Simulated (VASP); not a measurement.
# Ag in VASP: further runs

Runs on Ag. Level: PBEsol. Tasks: single point.

Everything below comes from runs of VASP 6.6.1. Logs are shortened: lines on timing, memory, paths and dates and some standing lists are left out, and cuts for length are marked.

### Step 1. The cell of the first run

The cell holds a slab with vacuum, 7 atoms: a = 2.866 Å, b = 2.866 Å, c = 22.042 Å, α = 90.00°, β = 90.00°, γ = 60.00°.

### Step 2. Single point, PBEsol

Contents of INCAR:

```
SYSTEM = Ag
  ALGO = Normal
  DIPOL = 0.5 0.5 0.500
  EDIFF = 1E-6
  ENCUT = 400
  GGA = PS
  GGA_COMPAT = .False.
  IDIPOL = 3
  ISIF = 2
  ISMEAR = 1
  LASPH = .True.
  LCHARG = .True.
  LDIPOL = .True.
  LELF = .True.
  LREAL = .False.
  LVACPOTAV = .True.
  LVHAR = .True.
  LWAVE = .False.
  NBANDS = 48
  NELM = 120
  NELMDL = -8
  PREC = Accurate
  SIGMA = 0.1
```

Contents of KPOINTS:

```
k-points
0
Gamma
  13 13 1
  0 0 0
```

Contents of POSCAR:

```
Ag
1.0
    2.8663098920      0.0000000000      0.0000000000
    1.4331549460      2.4822971810      0.0000000000
    0.0000000000      0.0000000000     22.0419933590
Ag
7
Direct
    0.0000000000      0.0000000000      0.1814717904
    0.3333333333      0.3333333333      0.2876478603
    0.6666666667      0.6666666667      0.3938239301
    0.0000000000      0.0000000000      0.5000000000
    0.3333333333      0.3333333333      0.6061760699
    0.6666666667      0.6666666667      0.7123521397
    0.0000000000      0.0000000000      0.8185282096
```

Potentials or basis: VASP PAW PBE potentials, release 64 (Ag).

Run with:

```bash
$ cat potpaw_PBE.64/Ag/POTCAR > POTCAR
$ mpirun -np 1 vasp_std > vasp.out
```

OUTCAR:

```text
SYSTEM = Ag
   EDIFF = 1E-6
   ENCUT = 400
   GGA = PS
   ISIF = 2
   ISMEAR = 1
   LASPH = .True.
   LREAL = .False.
   NELM = 120
   NELMDL = -8
   PREC = Accurate

 ion  position               nearest neighbor table
   1  0.000  0.000  0.181-   2 2.87   2 2.87   2 2.87
   2  0.333  0.333  0.288-   3 2.87   3 2.87   3 2.87   1 2.87   1 2.87   1 2.87
   3  0.667  0.667  0.394-   2 2.87   2 2.87   2 2.87   4 2.87   4 2.87   4 2.87
   4  0.000  0.000  0.500-   3 2.87   5 2.87   5 2.87   3 2.87   3 2.87   5 2.87
   5  0.333  0.333  0.606-   6 2.87   6 2.87   6 2.87   4 2.87   4 2.87   4 2.87
   6  0.667  0.667  0.712-   5 2.87   5 2.87   5 2.87   7 2.87   7 2.87   7 2.87
   7  0.000  0.000  0.819-   6 2.87   6 2.87   6 2.87

  LATTYP: Found a hexagonal cell.
 ALAT       =     2.8663098915
 C/A-ratio  =     7.6900245240

  Lattice vectors:

 A1 = (  -1.4331549460,  -2.4822971810,   0.0000000000)
 A2 = (   2.8663098920,   0.0000000000,   0.0000000000)
 A3 = (   0.0000000000,   0.0000000000,  22.0419933590)

Analysis of symmetry for initial positions (statically):
=====================================================================
 Subroutine PRICEL returns:
 Original cell was already a primitive cell.

 Routine SETGRP: Setting up the symmetry group for a
 hexagonal supercell.

 Subroutine GETGRP returns: Found 12 space group operations
 (whereof 12 operations were pure point group operations)
 out of a pool of 24 trial point group operations.

The static configuration has the point symmetry D_3d.

Analysis of symmetry for dynamics (positions and initial velocities):
=====================================================================
 Subroutine PRICEL returns:
 Original cell was already a primitive cell.

 Routine SETGRP: Setting up the symmetry group for a
 hexagonal supercell.

 Subroutine GETGRP returns: Found 12 space group operations
 (whereof 12 operations were pure point group operations)
 out of a pool of 24 trial point group operations.

The dynamic configuration has the point symmetry D_3d.

 Subroutine INISYM returns: Found 12 space group operations
 (whereof 12 operations are pure point group operations),
 and found     1 'primitive' translations

----------------------------------------------------------------------------------------

                                     Primitive cell

  volume of cell :     156.8295

  direct lattice vectors                    reciprocal lattice vectors
     2.866309892  0.000000000  0.000000000     0.348880630 -0.201426326  0.000000000
     1.433154946  2.482297181  0.000000000     0.000000000  0.402852651  0.000000000
     0.000000000  0.000000000 22.041993359     0.000000000  0.000000000  0.045367948

  length of vectors
     2.866309892  2.866309891 22.041993359     0.402852651  0.402852651  0.045367948

  position of ions in fractional coordinates (direct lattice)
     0.000000000  0.000000000  0.181471790
     0.333333333  0.333333333  0.287647860
     0.666666667  0.666666667  0.393823930
     0.000000000  0.000000000  0.500000000
     0.333333333  0.333333333  0.606176070
     0.666666667  0.666666667  0.712352140
     0.000000000  0.000000000  0.818528210

  ion indices of the primitive-cell ions
   primitive index   ion index
                 1           1
                 2           2
                 3           3
                 4           4
                 5           5
                 6           6
                 7           7

----------------------------------------------------------------------------------------

 KPOINTS: k-points

Automatic generation of k-mesh.
 Grid dimensions read from file:
 generate k-points for:   13   13    1

 Generating k-lattice:

  Cartesian coordinates                     Fractional coordinates (reciprocal lattice)
     0.026836972 -0.015494333  0.000000000     0.076923077  0.000000000  0.000000000
     0.000000000  0.030988665  0.000000000     0.000000000  0.076923077  0.000000000
     0.000000000  0.000000000  0.045367948     0.000000000  0.000000000  1.000000000

  Length of vectors
     0.030988665  0.030988665  0.045367948

  Shift w.r.t. Gamma in fractional coordinates (k-lattice)
     0.000000000  0.000000000  0.000000000

 Subroutine IBZKPT returns following result:
 ===========================================

 Found     21 irreducible k-points:

 Following reciprocal coordinates:
            Coordinates               Weight
  0.000000  0.000000  0.000000      1.000000
  0.076923 -0.000000  0.000000      6.000000
  0.153846 -0.000000  0.000000      6.000000
  0.230769 -0.000000  0.000000      6.000000
  0.307692 -0.000000  0.000000      6.000000
  0.384615 -0.000000  0.000000      6.000000
[... 13 lines left out ...]
 -0.384615  0.230769  0.000000      6.000000
 -0.384615  0.307692  0.000000      6.000000
   k-points           NKPTS =     21   k-points in BZ     NKDIM =     21   number of bands    NBANDS=     48
   number of dos      NEDOS =    301   number of ions     NIONS =      7
   total plane-waves  NPLWV =  57600
   dimension x,y,z NGX =    20 NGY =   20 NGZ =  144
   dimension x,y,z NGXF=    40 NGYF=   40 NGZF=  288
   ions per type =               7
   NGX,Y,Z   is equivalent  to a cutoff of  11.60, 11.60, 10.86 a.u.
   NGXF,Y,Z  is equivalent  to a cutoff of  23.20, 23.20, 21.72 a.u.
 SYSTEM =  Ag
   PREC   = accura    normal or accurate (medium, high low for compatibility)
   ISTART =      0    job   : 0-new  1-cont  2-samecut
   ICHARG =      2    charge: 1-file 2-atom 10-const
   ISPIN  =      1    spin polarized calculation?
   LNONCOLLINEAR =      F non collinear calculations
   LSORBIT =      F    spin-orbit coupling
   LASPH  =      T    aspherical Exc in radial PAW
   ENCUT  =  400.0 eV  29.40 Ry    5.42 a.u.   4.67  4.67 35.94*2*pi/ulx,y,z
   NELM   =    120;   NELMIN=  2; NELMDL= -8     # of ELM steps
   EDIFF  = 0.1E-05   stopping-criterion for ELM
   LREAL  =      F    real-space projection
   EDIFFG = 0.1E-04   stopping-criterion for IOM
   NSW    =      0    number of steps for IOM
   IBRION =     -1    ionic relax: 0-MD 1-quasi-New 2-CG
   NFREE  =      0    steps in history (QN), initial steepest desc. (CG)
   ISIF   =      2    stress and relaxation
   ISYM   =      2    0-nonsym 1-usesym 2-fastsym
   POTIM  = 0.5000    time-step for ionic-motion
   TEBEG  =    0.0;   TEEND  =   0.0 temperature during run
   PSTRESS=    0.0 pullay stress
   NELECT =      77.0000    total number of electrons
   NUPDOWN=      -1.0000    fix difference up-down
   EMIN   =  10.00;   EMAX   =-10.00  energy-range for DOS
   EFERMI =   0.00;   METHOD = LEGACY
   ISMEAR =     1;   SIGMA  =   0.10  broadening in eV -4-tet -1-fermi 0-gaus
   EFERMI_NEDOS =   21; number of points for ismear=-14 and -15
   IALGO  =     38    algorithm
   IMIX   =      4    mixing-type and parameters
     AMIX     =   0.40;   BMIX     =  1.00
     AMIX_MAG =   1.60;   BMIX_MAG =  1.00
  volume/ion in A,a.u.               =      22.40       151.19
  Fermi-wavevector in a.u.,A,eV,Ry     =   1.291504  2.440589 22.694287  1.667983
  Thomas-Fermi vector in A             =   2.423270
   LORBIT       =      0    0 simple, 1 ext, 2 COOP (PROOUT), +10 PAW based schemes
   GGA     = PS    functional components
   LHFCALC =     F    Hartree Fock is set to
   AEXX    =    0.0000 exact exchange contribution
   IVDW    =     0    specifies the selected vdW correction
   LEPSILON=     F    determine dielectric tensor
   LRPA    =     F    only Hartree local field effects (RPA)
 non-spin polarized calculation
 Methfessel and Paxton  Order N= 1 SIGMA  =   0.10
  energy-cutoff  :      400.00
  volume of cell :      156.83
 maximum number of plane-waves:      2891
   NGX =  9   NGY =  9   NGZ = 71

 number of electron      77.0000011 magnetization

 dipolmoment           0.000000      0.000000      0.000000 electrons x Angstroem

 Free energy of the ion-electron system (eV)
  ---------------------------------------------------
  ext. energy  EPLUGINS =         0.00000000
  ---------------------------------------------------
  free energy    TOTEN  =       -22.27782908 eV

  energy without entropy =      -22.27994598  energy(sigma->0) =      -22.27853471

 E-fermi :   5.3610     XC(G=0):  -9.9828

 val. band max:        5.2901860335   @ k =   0.3846   0.1538   0.0000
 cond. band min:       5.3910140598   @ k =   0.4615  -0.0000   0.0000
 fundamental gap:      0.1008280263
 Fermi energy:         5.3609681345

 k-point     1 :       0.0000    0.0000    0.0000
  band No.  band energies     occupation
      1      -2.6910      2.00000
      2      -2.2734      2.00000
      3      -1.6907      2.00000
      4      -1.3435      2.00000
      5      -1.3400      2.00000
      6      -1.0701      2.00000
[... 40 lines left out ...]
     47      13.7097      0.00000
     48      14.3186      0.00000

 k-point     2 :       0.0769   -0.0000    0.0000
  band No.  band energies     occupation
      1      -2.5256      2.00000
      2      -2.1133      2.00000
      3      -1.5372      2.00000
      4      -1.2341      2.00000
      5      -1.2102      2.00000
      6      -0.9417      2.00000
[... 40 lines left out ...]
     47      13.8505      0.00000
     48      14.4291      0.00000

 k-point     3 :       0.1538   -0.0000    0.0000
  band No.  band energies     occupation
      1      -2.0631      2.00000
      2      -1.6802      2.00000
      3      -1.1482      2.00000
      4      -0.9712      2.00000
      5      -0.8916      2.00000
      6      -0.6406      2.00000
[... 40 lines left out ...]
     47      14.2682      0.00000
     48      14.7604      0.00000

 k-point     4 :       0.2308   -0.0000    0.0000
  band No.  band energies     occupation
      1      -1.4645      2.00000
      2      -1.1864      2.00000
      3      -0.8672      2.00000
      4      -0.8295      2.00000
      5      -0.6705      2.00000
      6      -0.4550      2.00000
[... 805 lines left out ...]
     47      11.7061      0.00000
     48      11.8077      0.00000

 k-point    20 :      -0.3846    0.2308    0.0000
  band No.  band energies     occupation
      1      -0.9292      2.00000
      2      -0.7170      2.00000
      3      -0.6958      2.00000
      4      -0.5812      2.00000
      5      -0.5699      2.00000
      6      -0.4499      2.00000
[... 40 lines left out ...]
     47      11.3526      0.00000
     48      11.6687      0.00000

 k-point    21 :      -0.3846    0.3077    0.0000
  band No.  band energies     occupation
      1      -0.7162      2.00000
      2      -0.7013      2.00000
      3      -0.5482      2.00000
      4      -0.4935      2.00000
      5      -0.4666      2.00000
      6      -0.3487      2.00000
[... 40 lines left out ...]
     47      10.9741      0.00000
     48      11.2792      0.00000

------------------------ aborting loop because EDIFF is reached ----------------------------------------

  FORCE on cell =-STRESS in cart. coord.  units (eV):
  Direction    XX          YY          ZZ          XY          YZ          ZX
  --------------------------------------------------------------------------------------
  -------------------------------------------------------------------------------------
  Total       -1.9710552     -1.9710552     -0.2736528      0.0000000     -0.0000000     -0.0000000
  in kB      -20.1363892    -20.1363892     -2.7956496      0.0000000     -0.0000000     -0.0000000
  external PRESSURE =     -14.3561426 kB  Pullay stress =       0.0000000 kB

 VOLUME and BASIS-vectors are now :
 -----------------------------------------------------------------------------
  energy-cutoff  :      400.00
  volume of cell :      156.83
      direct lattice vectors                 reciprocal lattice vectors
     2.866309892  0.000000000  0.000000000     0.348880630 -0.201426326  0.000000000
     1.433154946  2.482297181  0.000000000     0.000000000  0.402852651  0.000000000
     0.000000000  0.000000000 22.041993359     0.000000000  0.000000000  0.045367948

 POSITION                                       TOTAL-FORCE (eV/Angst)
 -----------------------------------------------------------------------------------
      0.00000      0.00000      4.00000        -0.000000     -0.000000      0.015628
      1.43315      0.82743      6.34033         0.000000      0.000000     -0.012977
      2.86631      1.65486      8.68066        -0.000000     -0.000000     -0.031296
      0.00000      0.00000     11.02100         0.000000      0.000000      0.000000
      1.43315      0.82743     13.36133         0.000000      0.000000      0.031296
      2.86631      1.65486     15.70166        -0.000000      0.000000      0.012977
      0.00000      0.00000     18.04199         0.000000      0.000000     -0.015628
 -----------------------------------------------------------------------------------
    total drift:                               -0.000000     -0.000000      0.000000

  FREE ENERGIE OF THE ION-ELECTRON SYSTEM (eV)
  ---------------------------------------------------
  free  energy   TOTEN  =       -22.2778290794 eV

  energy  without entropy=      -22.2799459813  energy(sigma->0) =      -22.27853471
```

Run time: 2.5 min. Hardware: 1 thread of Intel Xeon 8259CL, shared host; peak memory 0.26 GiB.

Results:

| Quantity | Value |
| --- | --- |
| Free energy | -22.2778 eV |
| Largest force | 0.031 eV/Å |
| Band gap on the k mesh | zero (an odd number of electrons rules out a gap without spin polarisation) |

Forces on the atoms (eV/Å):
```
Ag   0.000  0.000  0.016
Ag   0.000  0.000 -0.013
Ag   0.000  0.000 -0.031
Ag   0.000  0.000  0.000
Ag   0.000  0.000  0.031
Ag   0.000  0.000  0.013
Ag   0.000  0.000 -0.016
```

Levels at points of the mesh, in eV from the Fermi level:
```tsv
k point	band 36	band 37	band 38	band 39	band 40	band 41	band 42	band 43
(0.00, 0.00, 0.00)	-3.43	-3.22	-3.22	-3.14	-3.14	-2.24	-0.62	-0.13
```

Caveat: the PAW data sets were made with another functional, which shifts forces and pressure a little.

### Step 3. Single point, PBEsol

This run uses another cell than the first one.

Contents of INCAR:

```
SYSTEM = Ag
PREC = Accurate ; ENCUT = 400
EDIFF = 1E-6 ; ISMEAR = 1
SIGMA = 0.1 ; LREAL = .False.
LASPH = .True. ; NELM = 120
ALGO = Normal ; ISIF = 2
LWAVE = .False. ; LCHARG = .False.
LDIPOL = .True. ; IDIPOL = 3
DIPOL = 0.5 0.5 0.500 ; GGA = PS
NBANDS = 48 ; GGA_COMPAT = .False.
NELMDL = -8
```

Contents of KPOINTS:

```
regular mesh
0
Gamma
  13 13 1
  0 0 0
```

Contents of POSCAR:

```
Ag
1.0
    2.8663098920      0.0000000000      0.0000000000
    1.4331549460      2.4822971810      0.0000000000
    0.0000000000      0.0000000000     26.0419933590
Ag
7
Direct
    0.0000000000      0.0000000000      0.2303971097
    0.3333333333      0.3333333333      0.3202647398
    0.6666666667      0.6666666667      0.4101323699
    0.0000000000      0.0000000000      0.5000000000
    0.3333333333      0.3333333333      0.5898676301
    0.6666666667      0.6666666667      0.6797352602
    0.0000000000      0.0000000000      0.7696028903
```

Potentials or basis: VASP PAW PBE potentials, release 64 (Ag).

Run with:

```bash
$ cat potpaw_PBE.64/Ag/POTCAR > POTCAR
$ mpirun -np 1 vasp_std > vasp.out
```

Run time: 3 min. Hardware: 1 thread of Intel Xeon 8259CL, shared host; peak memory 0.29 GiB.

It converged, with:

```
Free energy            : -22.2794 eV
Largest force          : 0.032 eV/Å
Band gap on the k mesh : zero (an odd number of electrons rules out a gap without spin polarisation)
```

Forces in eV/Å, atoms in the order of the input:
```
Ag   0.000  0.000  0.016
Ag   0.000  0.000 -0.013
Ag   0.000  0.000 -0.032
Ag   0.000  0.000  0.000
Ag   0.000  0.000  0.032
Ag   0.000  0.000  0.013
Ag   0.000  0.000 -0.016
```

Levels at points of the mesh, in eV from the Fermi level:
| k point | band 35 | band 36 | band 37 | band 38 | band 39 | band 40 | band 41 | band 42 | band 43 | band 44 |
| --- | --- | --- | --- | --- | --- | --- | --- | --- | --- | --- |
| (0.00, 0.00, 0.00) | -3.43 | -3.43 | -3.22 | -3.22 | -3.14 | -3.14 | -2.24 | -0.60 | -0.15 | 3.89 |

Caveat: the PAW data sets were made with another functional, which shifts forces and pressure a little.

The gap in the log of VASP goes by the Fermi energy; the results here count the filled bands.